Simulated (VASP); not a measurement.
A run of VASP 6.6.1 is set up as follows.

INCAR

```
SYSTEM = Yb
ALGO = Normal
EDIFF = 1E-6
ENCUT = 600
GGA = CA
GGA_COMPAT = .FALSE.
ISIF = 2
ISMEAR = -1
LASPH = .TRUE.
LCHARG = .FALSE.
LMAXMIX = 6
LREAL = .FALSE.
LWAVE = .FALSE.
NBANDS = 18
NELM = 200
PREC = Accurate
SIGMA = 0.05
```

File KPOINTS:

```
k-points
0
G
  8 8 8
  0 0 0
```

The input POSCAR:

```
Yb
1.0
    0.0000000000      2.4629311061      2.4629311061
    2.4629311061      0.0000000000      2.4629311061
    2.4629311061      2.4629311061      0.0000000000
Yb
1
Direct
    0.0000000000      0.0000000000      0.0000000000
```

Potentials or basis: VASP PAW PBE potentials, release 64 (Yb).

The run is started by

```console
$ cat potpaw_PBE.64/Yb/POTCAR > POTCAR
$ mpirun -np 1 vasp_std > vasp.out
```

Problem. Estimate the band gap on the k mesh.

Solution. Zero (bands 12 and 13 overlap by 0.21 eV).

Problem. Estimate the pressure.

Solution. -0.2 GPa.

Caveat: the PAW data sets were made with another functional, which shifts forces and pressure a little; spin-orbit coupling is left out, which moves the levels of the heavy elements. Spin polarisation is off, so any magnetic state and its effect on volume and gap are missing.

The LDA single point behind this needed 29 s of wall time on one MPI rank of Intel Xeon 8481C. The host was shared, so the time is rough.
